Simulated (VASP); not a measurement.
# Rb4As (Pm-3m) in VASP: relaxation of cell and atoms with PBE

Aim: the relaxation of cell and atoms of Rb4As with PBE.

All numbers are computed with VASP 6.6.1; they aren't measurements. Logs are shortened: lines on timing, memory, paths and dates and some standing lists are left out, and cuts for length are marked.

**1. The cell of the first run**

The structure is cubic, space group Pm-3m (No. 221). The conventional cell has a = 5.758 Å, b = 5.758 Å, c = 5.758 Å, α = 90.00°, β = 90.00°, γ = 90.00°. Rb (site symmetry 4/mmm) has 2 As at 2.88 Å within 3.8 Å. Within 5.3 Å of Rb (site symmetry m-3m) lie 12 Rb at 4.07 Å and 8 As at 4.99 Å. As (site symmetry m-3m) has 6 Rb at 2.88 Å within 3.8 Å.

The cell was generated, and may not be a known phase.

**2. Relaxation of cell and atoms, PBE**

File INCAR:

```
SYSTEM = Rb4As
ALGO = Normal ; EDIFF = 1E-7
EDIFFG = -0.04 ; ENCUT = 510
GGA = PE ; GGA_COMPAT = .FALSE.
IBRION = 2 ; ISIF = 3
ISMEAR = 0 ; LASPH = .TRUE.
LCHARG = .FALSE. ; LREAL = .FALSE.
LWAVE = .FALSE. ; NELM = 120
NELMIN = 4 ; NSW = 90
PREC = Accurate ; SIGMA = 0.1
```

File KPOINTS:

```
k-points
0
G
  4 4 4
  0 0 0
```

File POSCAR:

```
Rb4As
1.0
    5.7576024300      0.0000000000      0.0000000000
    0.0000000000      5.7576024300      0.0000000000
    0.0000000000      0.0000000000      5.7576024300
Rb As
4 1
Direct
    0.5000000000      0.0000000000      0.0000000000
    0.0000000000      0.5000000000      0.0000000000
    0.0000000000      0.0000000000      0.5000000000
    0.5000000000      0.5000000000      0.5000000000
    0.0000000000      0.0000000000      0.0000000000
```

Potentials or basis: VASP PAW PBE potentials, release 64 (Rb_sv, As_d).

Run with:

```console
> cat potpaw_PBE.64/Rb_sv/POTCAR potpaw_PBE.64/As_d/POTCAR > POTCAR
> mpirun -np 1 vasp_std > vasp.out
```

OUTCAR:

```text
SYSTEM = Rb4As
   EDIFF = 1E-7
   EDIFFG = -0.04
   ENCUT = 510
   GGA = PE
   IBRION = 2
   ISIF = 3
   ISMEAR = 0
   LASPH = .TRUE.
   LREAL = .FALSE.
   NELM = 120
   NELMIN = 4
   NSW = 90
   PREC = Accurate

 ion  position               nearest neighbor table
   1  0.500  0.000  0.000-   5 2.88   5 2.88   4 4.07   2 4.07   3 4.07   4 4.07   2 4.07   4 4.07
                             4 4.07   2 4.07   3 4.07   3 4.07   3 4.07   2 4.07
   2  0.000  0.500  0.000-   5 2.88   5 2.88   4 4.07   1 4.07   3 4.07   4 4.07   1 4.07   3 4.07
                             3 4.07   3 4.07   1 4.07   4 4.07   4 4.07   1 4.07
   3  0.000  0.000  0.500-   5 2.88   5 2.88   4 4.07   1 4.07   1 4.07   2 4.07   2 4.07   2 4.07
                             4 4.07   2 4.07   1 4.07   4 4.07   1 4.07   4 4.07
   4  0.500  0.500  0.500-   1 4.07   2 4.07   3 4.07   1 4.07   2 4.07   1 4.07   3 4.07   1 4.07
                             2 4.07   3 4.07   2 4.07   3 4.07
   5  0.000  0.000  0.000-   1 2.88   2 2.88   3 2.88   3 2.88   2 2.88   1 2.88

  LATTYP: Found a simple cubic cell.
 ALAT       =     5.7576024300

  Lattice vectors:

 A1 = (   5.7576024300,   0.0000000000,   0.0000000000)
 A2 = (   0.0000000000,   5.7576024300,   0.0000000000)
 A3 = (   0.0000000000,   0.0000000000,   5.7576024300)

Analysis of symmetry for initial positions (statically):
=====================================================================
 Subroutine PRICEL returns:
 Original cell was already a primitive cell.

 Routine SETGRP: Setting up the symmetry group for a
 simple cubic supercell.

 Subroutine GETGRP returns: Found 48 space group operations
 (whereof 48 operations were pure point group operations)
 out of a pool of 48 trial point group operations.

The static configuration has the point symmetry O_h .

Analysis of symmetry for dynamics (positions and initial velocities):
=====================================================================
 Subroutine PRICEL returns:
 Original cell was already a primitive cell.

 Routine SETGRP: Setting up the symmetry group for a
 simple cubic supercell.

 Subroutine GETGRP returns: Found 48 space group operations
 (whereof 48 operations were pure point group operations)
 out of a pool of 48 trial point group operations.

The dynamic configuration has the point symmetry O_h .

 Subroutine INISYM returns: Found 48 space group operations
 (whereof 48 operations are pure point group operations),
 and found     1 'primitive' translations

----------------------------------------------------------------------------------------

                                     Primitive cell

  volume of cell :     190.8644

  direct lattice vectors                    reciprocal lattice vectors
     5.757602430  0.000000000  0.000000000     0.173683406  0.000000000  0.000000000
     0.000000000  5.757602430  0.000000000     0.000000000  0.173683406  0.000000000
     0.000000000  0.000000000  5.757602430     0.000000000  0.000000000  0.173683406

  length of vectors
     5.757602430  5.757602430  5.757602430     0.173683406  0.173683406  0.173683406

  position of ions in fractional coordinates (direct lattice)
     0.500000000  0.000000000  0.000000000
     0.000000000  0.500000000  0.000000000
     0.000000000  0.000000000  0.500000000
     0.500000000  0.500000000  0.500000000
     0.000000000  0.000000000  0.000000000

  ion indices of the primitive-cell ions
   primitive index   ion index
                 1           1
                 2           2
                 3           3
                 4           4
                 5           5

----------------------------------------------------------------------------------------

 KPOINTS: k-points

Automatic generation of k-mesh.
 Grid dimensions read from file:
 generate k-points for:    4    4    4

 Generating k-lattice:

  Cartesian coordinates                     Fractional coordinates (reciprocal lattice)
     0.043420851  0.000000000  0.000000000     0.250000000  0.000000000  0.000000000
     0.000000000  0.043420851  0.000000000     0.000000000  0.250000000  0.000000000
     0.000000000  0.000000000  0.043420851     0.000000000  0.000000000  0.250000000

  Length of vectors
     0.043420851  0.043420851  0.043420851

  Shift w.r.t. Gamma in fractional coordinates (k-lattice)
     0.000000000  0.000000000  0.000000000

 Subroutine IBZKPT returns following result:
 ===========================================

 Found     10 irreducible k-points:

 Following reciprocal coordinates:
            Coordinates               Weight
  0.000000  0.000000  0.000000      1.000000
  0.250000  0.000000  0.000000      6.000000
  0.500000  0.000000  0.000000      3.000000
  0.250000  0.250000  0.000000     12.000000
  0.500000  0.250000  0.000000     12.000000
  0.500000  0.500000  0.000000      3.000000
  0.250000  0.250000  0.250000      8.000000
  0.500000  0.250000  0.250000     12.000000
  0.500000  0.500000  0.250000      6.000000
  0.500000  0.500000  0.500000      1.000000
   k-points           NKPTS =     10   k-points in BZ     NKDIM =     10   number of bands    NBANDS=     30
   number of dos      NEDOS =    301   number of ions     NIONS =      5
   total plane-waves  NPLWV =  74088
   dimension x,y,z NGX =    42 NGY =   42 NGZ =   42
   dimension x,y,z NGXF=    84 NGYF=   84 NGZF=   84
   ions per type =               4   1
   NGX,Y,Z   is equivalent  to a cutoff of  12.13, 12.13, 12.13 a.u.
   NGXF,Y,Z  is equivalent  to a cutoff of  24.25, 24.25, 24.25 a.u.
 SYSTEM =  Rb4As
   PREC   = accura    normal or accurate (medium, high low for compatibility)
   ISTART =      0    job   : 0-new  1-cont  2-samecut
   ICHARG =      2    charge: 1-file 2-atom 10-const
   ISPIN  =      1    spin polarized calculation?
   LNONCOLLINEAR =      F non collinear calculations
   LSORBIT =      F    spin-orbit coupling
   LASPH  =      T    aspherical Exc in radial PAW
   ENCUT  =  510.0 eV  37.48 Ry    6.12 a.u.  10.60 10.60 10.60*2*pi/ulx,y,z
   NELM   =    120;   NELMIN=  4; NELMDL= -5     # of ELM steps
   EDIFF  = 0.1E-06   stopping-criterion for ELM
   LREAL  =      F    real-space projection
   EDIFFG = -.4E-01   stopping-criterion for IOM
   NSW    =     90    number of steps for IOM
   IBRION =      2    ionic relax: 0-MD 1-quasi-New 2-CG
   NFREE  =      1    steps in history (QN), initial steepest desc. (CG)
   ISIF   =      3    stress and relaxation
   ISYM   =      2    0-nonsym 1-usesym 2-fastsym
   POTIM  = 0.5000    time-step for ionic-motion
   TEBEG  =    0.0;   TEEND  =   0.0 temperature during run
   PSTRESS=    0.0 pullay stress
   NELECT =      51.0000    total number of electrons
   NUPDOWN=      -1.0000    fix difference up-down
   EMIN   =  10.00;   EMAX   =-10.00  energy-range for DOS
   EFERMI =   0.00;   METHOD = LEGACY
   ISMEAR =     0;   SIGMA  =   0.10  broadening in eV -4-tet -1-fermi 0-gaus
   EFERMI_NEDOS =   21; number of points for ismear=-14 and -15
   IALGO  =     38    algorithm
   IMIX   =      4    mixing-type and parameters
     AMIX     =   0.40;   BMIX     =  1.00
     AMIX_MAG =   1.60;   BMIX_MAG =  1.00
  volume/ion in A,a.u.               =      38.17       257.60
  Fermi-wavevector in a.u.,A,eV,Ry     =   1.054443  1.992609 15.127646  1.111851
  Thomas-Fermi vector in A             =   2.189604
   LORBIT       =      0    0 simple, 1 ext, 2 COOP (PROOUT), +10 PAW based schemes
   GGA     = PE    functional components
   LHFCALC =     F    Hartree Fock is set to
   AEXX    =    0.0000 exact exchange contribution
   IVDW    =     0    specifies the selected vdW correction
   LEPSILON=     F    determine dielectric tensor
   LRPA    =     F    only Hartree local field effects (RPA)
 conjugate gradient relaxation of ions
 non-spin polarized calculation
 Gauss-broadening in eV      SIGMA  =   0.10
  energy-cutoff  :      510.00
  volume of cell :      190.86
 maximum number of plane-waves:      5030
   NGX = 21   NGY = 21   NGZ = 21

--------------------------------------- Ionic step        1  -------------------------------------------

 number of electron      50.9999990 magnetization

 Free energy of the ion-electron system (eV)
  ---------------------------------------------------
  ext. energy  EPLUGINS =         0.00000000
  ---------------------------------------------------
  free energy    TOTEN  =        -5.62805441 eV

  energy without entropy =       -5.59590266  energy(sigma->0) =       -5.61197853

------------------------ aborting loop because EDIFF is reached ----------------------------------------

  FORCE on cell =-STRESS in cart. coord.  units (eV):
  Direction    XX          YY          ZZ          XY          YZ          ZX
  --------------------------------------------------------------------------------------
  -------------------------------------------------------------------------------------
  Total       13.5941225     13.5941225     13.5941225      0.0000000      0.0000000      0.0000000
  in kB      114.1134252    114.1134252    114.1134252      0.0000000      0.0000000      0.0000000
  external PRESSURE =     114.1134252 kB  Pullay stress =       0.0000000 kB
[... 102 lines left out ...]
  energy  without entropy=       -8.8023998095  energy(sigma->0) =       -8.82297695

--------------------------------------- Ionic step        4  -------------------------------------------

 number of electron      51.0000030 magnetization

 E-fermi :  -0.2565     XC(G=0):  -5.6414

 val. band max:       -0.2788061037   @ k =   0.5000   0.0000   0.0000
 cond. band min:      -0.2342193519   @ k =   0.2500   0.2500   0.2500
 fundamental gap:      0.0445867517
 Fermi energy:        -0.2564540389

 k-point     1 :       0.0000    0.0000    0.0000
  band No.  band energies     occupation
      1     -34.3141      2.00000
      2     -34.3141      2.00000
      3     -34.3116      2.00000
      4     -34.3116      2.00000
      5     -34.3116      2.00000
      6     -29.6421      2.00000
[... 355 lines left out ...]
  energy  without entropy=       -8.7604634262  energy(sigma->0) =       -8.77970491

--------------------------------------- Ionic step        5  -------------------------------------------

 number of electron      50.9999939 magnetization

 Free energy of the ion-electron system (eV)
  ---------------------------------------------------
  ext. energy  EPLUGINS =         0.00000000
  ---------------------------------------------------
  free energy    TOTEN  =        -8.89920889 eV

  energy without entropy =       -8.86064050  energy(sigma->0) =       -8.87992469

 E-fermi :   0.0133     XC(G=0):  -5.9440

 val. band max:       -0.0056423586   @ k =   0.5000   0.0000   0.0000
 cond. band min:       0.0304980766   @ k =   0.2500   0.2500   0.2500
 fundamental gap:      0.0361404352
 Fermi energy:         0.0133427046

 k-point     1 :       0.0000    0.0000    0.0000
  band No.  band energies     occupation
      1     -33.9742      2.00000
      2     -33.9742      2.00000
      3     -33.9709      2.00000
      4     -33.9709      2.00000
      5     -33.9709      2.00000
      6     -29.3558      2.00000
[... 351 lines left out ...]
  FREE ENERGIE OF THE ION-ELECTRON SYSTEM (eV)
  ---------------------------------------------------
  free  energy   TOTEN  =        -8.8992088900 eV

  energy  without entropy=       -8.8606404984  energy(sigma->0) =       -8.87992469

 reached required accuracy - stopping structural energy minimisation
```

Run time: 2.8 min. Hardware: 1 thread of AMD EPYC 9R45 (Zen 5), shared host; peak memory 0.25 GiB.

Results:

| Quantity | Value |
| --- | --- |
| Free energy | -8.8992 eV |
| Relaxed volume | 68.69 Å³/atom |
| Relaxed cell | a = 7.003 Å, b = 7.003 Å, c = 7.003 Å, α = 90.00°, β = 90.00°, γ = 90.00° |
| Space group after relaxing (to 0.1 Å) | Pm-3m (No. 221) |
| Energy gained by relaxing | 654.2 meV/atom |
| Ionic steps | 5 |
| Pressure after relaxing | -0.1 GPa |
| Band gap on the k mesh | zero (an odd number of electrons rules out a gap without spin polarisation) |

The path:
| step | energy change (eV) | largest force (eV/Å) | pressure (GPa) | volume (Å³) |
| --- | --- | --- | --- | --- |
| 1 | 0.0000 | 0.0000 | 11.41 | 190.86 |
| 2 | -2.9474 | 0.0000 | 1.98 | 276.25 |
| 3 | -3.2155 | 0.0000 | 0.69 | 309.77 |
| 4 | -3.1709 | 0.0000 | -0.63 | 384.75 |
| 5 | -3.2712 | 0.0000 | -0.09 | 343.46 |

Final structure:
```yaml
crystal:
  lattice:
    - [7.00312, 0.00000, 0.00000]
    - [0.00000, 7.00312, 0.00000]
    - [0.00000, 0.00000, 7.00312]
  atoms:
    - { symbol: Rb, position: [0.50000, 0.00000, 0.00000] }
    - { symbol: Rb, position: [0.00000, 0.50000, 0.00000] }
    - { symbol: Rb, position: [0.00000, 0.00000, 0.50000] }
    - { symbol: Rb, position: [0.50000, 0.50000, 0.50000] }
    - { symbol: As, position: [0.00000, 0.00000, 0.00000] }
```

Caveat: the volume moved by over 15 % at a fixed basis, so the end points are rough.

The gap in the log of VASP goes by the Fermi energy; the results here count the filled bands.